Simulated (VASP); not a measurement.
# BaY2NiO4 (P1) in VASP: single point with PBEsol+U

Aim: the single point of BaY2NiO4 with PBEsol+U.

Program: VASP 6.6.1. These are calculated values, not measurements. Logs are shortened: lines on timing, memory, paths and dates and some standing lists are left out, and cuts for length are marked.

### Step 1. The cell of the first run

The typed cell holds 8 atoms: a = 5.829 Å, b = 3.706 Å, c = 6.824 Å, α = 72.19°, β = 63.09°, γ = 90.43°.

### Step 2. Single point, PBEsol+U, collinear spin, ferromagnetic start

INCAR

```
ALGO = Normal
EDIFF = 1E-6
ENCUT = 520
GGA = PS
GGA_COMPAT = False
ISIF = 2
ISMEAR = -1
ISPIN = 2
LASPH = True
LCHARG = True
LDAU = True
LDAUJ = 0 0 0 0
LDAUL = 2 -1 -1 -1
LDAUPRINT = 1
LDAUTYPE = 2
LDAUU = 6 0 0 0
LELF = True
LMAXMIX = 4
LORBIT = 11
LREAL = False
LVHAR = True
LWAVE = False
MAGMOM = 0 0 0 0.8 0 0 0 0
NBANDS = 47
NELM = 200
PREC = Accurate
SIGMA = 0.1
```

KPOINTS

```
Automatic mesh
0
Gamma
  4 5 3
  0.5 0.5 0.5
```

POSCAR

```
BaY2NiO4
1.0
   -0.0224550000      5.8279980000     -0.0959850000
    3.7046740000     -0.0146530000     -0.0840650000
    1.9678670000      3.0011170000     -5.8042870000
Y Ba Ni O
2 1 1 4
Direct
    0.7119390000      0.1908200000      0.5856830000
    0.2902590000      0.7779250000      0.4255620000
    0.9789710000      0.9860730000      0.0288260000
    0.4915460000      0.5144610000      0.9972250000
    0.1149830000      0.3690750000      0.2911920000
    0.5800090000      0.3510750000      0.3018010000
    0.4443500000      0.6546930000      0.6938290000
    0.4697850000      0.9870700000      0.0157390000
```

Potentials or basis: VASP PAW PBE potentials, release 64 (Y_sv, Ba_sv, Ni, O).

Started as:

```sh
> cat potpaw_PBE.64/Y_sv/POTCAR potpaw_PBE.64/Ba_sv/POTCAR potpaw_PBE.64/Ni/POTCAR potpaw_PBE.64/O/POTCAR > POTCAR
> mpirun -np 1 vasp_std > vasp.out
```

OUTCAR:

```text
EDIFF = 1E-6
   ENCUT = 520
   GGA = PS
   ISIF = 2
   ISMEAR = -1
   ISPIN = 2
   LASPH = True
   LORBIT = 11
   LREAL = False
   NELM = 200
   PREC = Accurate

 ion  position               nearest neighbor table
   1  0.712  0.191  0.586-   5 2.21   7 2.22   6 2.31   7 2.39   8 2.46   4 2.86   4 3.13   2 3.52
                             2 3.56   2 3.60   2 3.61   3 3.64   3 3.72   3 3.85   3 3.88
   2  0.290  0.778  0.426-   7 2.31   8 2.35   6 2.37   6 2.37   5 2.42   5 2.52   4 3.06   4 3.09
                             1 3.52   1 3.56   3 3.59   1 3.60   1 3.61   3 3.80   3 3.82   3 4.00
   3  0.979  0.986  0.029-   6 2.78   5 2.81   8 2.82   6 2.89   5 2.94   8 3.01   7 3.09   7 3.20
                             4 3.43   4 3.45   4 3.45   4 3.51   2 3.59   1 3.64   1 3.72   2 3.80
   4  0.492  0.514  0.997-   8 1.80   8 1.92   5 2.11   7 2.12   6 2.27   1 2.86   2 3.06   2 3.09
                             1 3.13   3 3.43   3 3.45   3 3.45   3 3.51
   5  0.115  0.369  0.291-   4 2.11   1 2.21   2 2.42   2 2.52   3 2.81   3 2.94
   6  0.580  0.351  0.302-   4 2.27   1 2.31   2 2.37   2 2.37   3 2.78   3 2.89
   7  0.444  0.655  0.694-   4 2.12   1 2.22   2 2.31   1 2.39   3 3.09   3 3.20
   8  0.470  0.987  0.016-   4 1.80   4 1.92   2 2.35   1 2.46   3 2.82   3 3.01

  LATTYP: Found a triclinic cell.
 ALAT       =     6.6736309139
 B/A-ratio  =     0.8734123438
 C/A-ratio  =     0.5552684409
 COS(alpha) =     0.0074314695
 COS(beta)  =     0.3192367937
 COS(gamma) =     0.4105926833

  Lattice vectors:

 A1 = (  -1.9903220000,   2.8268810000,   5.7083020000)
 A2 = (  -0.0224550000,   5.8279980000,  -0.0959850000)
 A3 = (  -3.7046740000,   0.0146530000,   0.0840650000)

Analysis of symmetry for initial positions (statically):
=====================================================================
 Subroutine PRICEL returns:
 Original cell was already a primitive cell.

 Routine SETGRP: Setting up the symmetry group for a
 triclinic supercell.

 Subroutine GETGRP returns: Found  1 space group operations
 (whereof  1 operations were pure point group operations)
 out of a pool of  2 trial point group operations.

The static configuration has the point symmetry C_1 .

Analysis of symmetry for dynamics (positions and initial velocities):
=====================================================================
 Subroutine PRICEL returns:
 Original cell was already a primitive cell.

 Routine SETGRP: Setting up the symmetry group for a
 triclinic supercell.

 Subroutine GETGRP returns: Found  1 space group operations
 (whereof  1 operations were pure point group operations)
 out of a pool of  2 trial point group operations.

The dynamic configuration has the point symmetry C_1 .

Analysis of structural, dynamic, and magnetic symmetry:
=====================================================================
 Subroutine PRICEL returns:
 Original cell was already a primitive cell.

 Routine SETGRP: Setting up the symmetry group for a
 triclinic supercell.

 Subroutine GETGRP returns: Found  1 space group operations
 (whereof  1 operations were pure point group operations)
 out of a pool of  2 trial point group operations.

The overall configuration has the point symmetry C_1 .

 Subroutine INISYM returns: Found  1 space group operations
[... 179 lines left out ...]
  o =  0.0848  v = -0.5941  0.3502 -0.6187 -0.2660  0.2661  0.0000  0.0000  0.0000  0.0000  0.0000      0.0000  0.0000  0.0000  0.0000  0.0000  0.0000  0.0000  0.0000  0.0000  0.0000
  o =  0.0848  v =  0.0000  0.0000  0.0000  0.0000  0.0000  0.5941 -0.3501  0.6188  0.2659 -0.2662      0.0000  0.0000  0.0000  0.0000  0.0000  0.0000  0.0000  0.0000  0.0000  0.0000
  o =  0.1104  v = -0.6329  0.1779  0.6635 -0.1948 -0.2993  0.0000  0.0000  0.0000  0.0000  0.0000      0.0000  0.0000  0.0000  0.0000  0.0000  0.0000  0.0000  0.0000  0.0000  0.0000
  o =  0.1105  v =  0.0000  0.0000  0.0000  0.0000  0.0000  0.6329 -0.1782 -0.6634  0.1948  0.2993      0.0000  0.0000  0.0000  0.0000  0.0000  0.0000  0.0000  0.0000  0.0000  0.0000
  o =  0.1201  v = -0.3578 -0.9193 -0.1124 -0.1141  0.0354  0.0000  0.0000  0.0000  0.0000  0.0000      0.0000  0.0000  0.0000  0.0000  0.0000  0.0000  0.0000  0.0000  0.0000  0.0000
  o =  0.1201  v =  0.0000  0.0000  0.0000  0.0000  0.0000 -0.3580 -0.9192 -0.1122 -0.1142  0.0352      0.0000  0.0000  0.0000  0.0000  0.0000  0.0000  0.0000  0.0000  0.0000  0.0000

atom =   2  type =  1  l = 2

 onsite density matrix

spin component  1

  0.0955 -0.0046 -0.0027  0.0032  0.0008
 -0.0046  0.0879 -0.0067  0.0027  0.0132
 -0.0027 -0.0067  0.0862  0.0011 -0.0149
  0.0032  0.0027  0.0011  0.0500  0.0005
  0.0008  0.0132 -0.0149  0.0005  0.0495

spin component  2

  0.0955 -0.0046 -0.0027  0.0032  0.0008
 -0.0046  0.0879 -0.0067  0.0027  0.0132
 -0.0027 -0.0067  0.0862  0.0011 -0.0149
  0.0032  0.0027  0.0011  0.0500  0.0005
  0.0008  0.0132 -0.0149  0.0005  0.0495

 occupancies and eigenvectors

  o =  0.0418  v = -0.0192 -0.2282  0.2784 -0.0137  0.9327  0.0000  0.0000  0.0000  0.0000  0.0000      0.0000  0.0000  0.0000  0.0000  0.0000  0.0000  0.0000  0.0000  0.0000  0.0000
  o =  0.0418  v =  0.0000  0.0000  0.0000  0.0000  0.0000 -0.0192 -0.2280  0.2786 -0.0137  0.9327      0.0000  0.0000  0.0000  0.0000  0.0000  0.0000  0.0000  0.0000  0.0000  0.0000
  o =  0.0494  v =  0.0000  0.0000  0.0000  0.0000  0.0000 -0.0800 -0.0899 -0.0492  0.9915  0.0056      0.0000  0.0000  0.0000  0.0000  0.0000  0.0000  0.0000  0.0000  0.0000  0.0000
  o =  0.0494  v = -0.0800 -0.0900 -0.0493  0.9915  0.0056  0.0000  0.0000  0.0000  0.0000  0.0000      0.0000  0.0000  0.0000  0.0000  0.0000  0.0000  0.0000  0.0000  0.0000  0.0000
  o =  0.0792  v =  0.2812  0.6733  0.6730  0.1174 -0.0287  0.0000  0.0000  0.0000  0.0000  0.0000      0.0000  0.0000  0.0000  0.0000  0.0000  0.0000  0.0000  0.0000  0.0000  0.0000
  o =  0.0792  v =  0.0000  0.0000  0.0000  0.0000  0.0000  0.2815  0.6729  0.6733  0.1174 -0.0291      0.0000  0.0000  0.0000  0.0000  0.0000  0.0000  0.0000  0.0000  0.0000  0.0000
  o =  0.0970  v =  0.0000  0.0000  0.0000  0.0000  0.0000 -0.9357  0.0692  0.3268 -0.0524 -0.1007      0.0000  0.0000  0.0000  0.0000  0.0000  0.0000  0.0000  0.0000  0.0000  0.0000
  o =  0.0970  v = -0.9358  0.0694  0.3264 -0.0524 -0.1005  0.0000  0.0000  0.0000  0.0000  0.0000      0.0000  0.0000  0.0000  0.0000  0.0000  0.0000  0.0000  0.0000  0.0000  0.0000
  o =  0.1016  v =  0.1959 -0.6940  0.6005 -0.0154 -0.3452  0.0000  0.0000  0.0000  0.0000  0.0000      0.0000  0.0000  0.0000  0.0000  0.0000  0.0000  0.0000  0.0000  0.0000  0.0000
  o =  0.1016  v =  0.0000  0.0000  0.0000  0.0000  0.0000  0.1962 -0.6945  0.5999 -0.0154 -0.3452      0.0000  0.0000  0.0000  0.0000  0.0000  0.0000  0.0000  0.0000  0.0000  0.0000

 number of electron      66.0000007 magnetization      -0.0019455

 Free energy of the ion-electron system (eV)
  ---------------------------------------------------
  ext. energy  EPLUGINS =         0.00000000
  ---------------------------------------------------
  free energy    TOTEN  =       -56.69299320 eV

  energy without entropy =      -56.56507806  energy(sigma->0) =      -56.62903563

 E-fermi :   5.5407     XC(G=0): -10.9160

 val. band max:        5.5399271053   @ k =  -0.3750   0.3000   0.5000
 cond. band min:       5.5411823166   @ k =  -0.3750   0.3000   0.5000
 fundamental gap:      0.0012552113
 Fermi energy:         5.5406633782

 spin component 1

 k-point     1 :       0.1250    0.1000    0.1667
  band No.  band energies     occupation
      1     -38.3895      1.00000
      2     -38.0592      1.00000
      3     -22.7164      1.00000
      4     -18.8405      1.00000
      5     -18.5625      1.00000
      6     -18.3820      1.00000
[... 2297 lines left out ...]
     44      11.1390      0.00000
     45      11.3161      0.00000

 [... further k-points ...]

 [bands above 45 left out]

------------------------ aborting loop because EDIFF is reached ----------------------------------------

  FORCE on cell =-STRESS in cart. coord.  units (eV):
  Direction    XX          YY          ZZ          XY          YZ          ZX
  --------------------------------------------------------------------------------------
  -------------------------------------------------------------------------------------
  Total        7.5456282      4.1177799      4.9946088      1.0612727      1.3796257      2.5770142
  in kB       98.0666363     53.5166612     64.9123528     13.7928132     17.9302840     33.4921239
  external PRESSURE =      72.1652168 kB  Pullay stress =       0.0000000 kB

 VOLUME and BASIS-vectors are now :
 -----------------------------------------------------------------------------
  energy-cutoff  :      520.00
  volume of cell :      123.28
      direct lattice vectors                 reciprocal lattice vectors
    -0.022455000  5.827998000 -0.095985000     0.002736415  0.173085266  0.090421792
     3.704674000 -0.014653000 -0.084065000     0.272062966  0.002589445  0.093578240
     1.967867000  3.001117000 -5.804287000    -0.003985611 -0.002899800 -0.175137065

 POSITION                                       TOTAL-FORCE (eV/Angst)
 -----------------------------------------------------------------------------------
      1.84349      5.90409     -3.48385         0.895272     -0.748386     -1.674900
      3.71289      2.95739     -2.56334         0.312967      0.315757      1.549567
      3.68782      5.77750     -0.34418         0.116476      0.298624      0.027290
      3.85728      5.84998     -5.87861        -1.711005      0.356688      0.126750
      1.93775      1.53861     -1.73222        -0.464635     -0.274815     -0.435191
      1.88150      4.28089     -1.83692        -0.020570      0.491365      0.227624
      3.78081      4.66234     -4.12487        -0.782740     -0.796955     -0.343305
      3.67720      2.77068     -0.21942         1.654234      0.357723      0.522166
 -----------------------------------------------------------------------------------
    total drift:                               -0.000747      0.000125      0.000474

  FREE ENERGIE OF THE ION-ELECTRON SYSTEM (eV)
  ---------------------------------------------------
  free  energy   TOTEN  =       -56.6929932025 eV

  energy  without entropy=      -56.5650780592  energy(sigma->0) =      -56.62903563

 total charge

# of ion       s       p       d       f       tot
--------------------------------------------------
    1        2.225   6.522   0.828   0.135   9.709
    2        2.218   6.467   0.716   0.115   9.516
    3        2.013   5.586   0.355   0.000   7.955
    4        0.388   0.510   8.437   0.000   9.336
    5        1.561   3.437   0.000   0.000   4.997
    6        1.555   3.441   0.000   0.000   4.997
    7        1.559   3.445   0.000   0.000   5.004
    8        1.549   3.483   0.000   0.000   5.033
--------------------------------------------------
tot         13.068  32.892  10.336   0.250  56.546

 magnetization (x)

# of ion       s       p       d       f       tot
--------------------------------------------------
    1       -0.000  -0.000  -0.000  -0.000  -0.000
    2       -0.000  -0.000  -0.000  -0.000  -0.000
    3       -0.000  -0.000  -0.000   0.000  -0.000
    4       -0.000  -0.000  -0.002   0.000  -0.002
    5       -0.000  -0.000   0.000   0.000  -0.000
    6       -0.000  -0.000   0.000   0.000  -0.000
    7       -0.000  -0.000   0.000   0.000  -0.000
    8       -0.000  -0.000   0.000   0.000  -0.000
--------------------------------------------------
tot         -0.000  -0.000  -0.002  -0.000  -0.002
```

Wall time 20 min (1 thread of AMD EPYC 7R13, shared host); peak memory 0.47 GiB.

What came out:

```yaml
Free_energy: -56.6930 eV
Pressure: 7.2 GPa
Largest_force: 2.041 eV/Å
Band_gap_on_the_k_mesh: zero (filled and empty bands overlap)
Net_moment: 0.00 μB per cell
Valence_electrons_inside_the_program's_atomic_spheres: Y 9.71, 9.52; Ba 7.96; Ni 9.34; O 5.00, 5.03 (each value once)
```

Forces on the atoms (eV/Å):
```
Y    0.895 -0.748 -1.675
Y    0.313  0.316  1.550
Ba   0.116  0.299  0.027
Ni  -1.711  0.357  0.127
O   -0.465 -0.275 -0.435
O   -0.021  0.491  0.228
O   -0.783 -0.797 -0.343
O    1.654  0.358  0.522
```

Eigenvalues of the final occupation matrices:
```csv
site,spin,trace,eigenvalues
site 1 d,1,0.43,0.05 0.06 0.08 0.11 0.12
site 1 d,2,0.43,0.05 0.06 0.08 0.11 0.12
site 2 d,1,0.37,0.04 0.05 0.08 0.10 0.10
site 2 d,2,0.37,0.04 0.05 0.08 0.10 0.10
```

Caveat: the k points lie up to 0.36 Å⁻¹ apart; the moments typed at the start vanished in this run; the PAW data sets were made with another functional, which shifts forces and pressure a little; spin-orbit coupling is left out, which moves the levels of the heavy elements. The state reached can hang on the start; a lower one may exist.
